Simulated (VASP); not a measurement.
A run of VASP 6.6.1:

POSCAR

```
NaCl
1.0
    0.0000000000      2.6546498423      2.6546498423
    2.6546498423      0.0000000000      2.6546498423
    2.6546498423      2.6546498423      0.0000000000
Na Cl
1 1
Direct
    0.0000000000      0.0000000000      0.0000000000
    0.5000000000      0.5000000000      0.5000000000
```

File INCAR.step1:

```
PREC = Accurate
ENCUT = 550
ISMEAR = 0
SIGMA = 0.02
LREAL = F
LASPH = T
NELM = 120
NBANDS = 14
GGA = PE
ALGO = Normal
EDIFF = 1E-5
LWAVE = T
LCHARG = F
GGA_COMPAT = F
```

The input INCAR.step2:

```
PREC = Accurate
ENCUT = 550
EDIFF = 1E-6
ISMEAR = 0
SIGMA = 0.02
LREAL = F
LASPH = T
NELM = 120
ALGO = Normal
ISIF = 2
LWAVE = F
LCHARG = F
METAGGA = R2SCAN
LMIXTAU = T
NBANDS = 14
ISTART = 1
GGA_COMPAT = F
```

The input KPOINTS:

```
regular mesh
0
Gamma
  8 8 8
```

Potentials or basis: VASP PAW PBE potentials, release 64 (Na_pv, Cl).

Command:

```sh
$ cat potpaw_PBE.64/Na_pv/POTCAR potpaw_PBE.64/Cl/POTCAR > POTCAR
$ cp INCAR.step1 INCAR
$ mpirun -np 1 vasp_std > vasp.out
$ cp INCAR.step2 INCAR
$ mpirun -np 1 vasp_std > vasp.out
```

Hardware: 1 thread of Intel Xeon 8481C (shared host).

**Question.** How long does it take, and how much memory?

**Answer.** Run time: 94 s on 1 thread of Intel Xeon 8481C, with other jobs on the host, peak memory 0.17 GiB. Counts: k points 29.
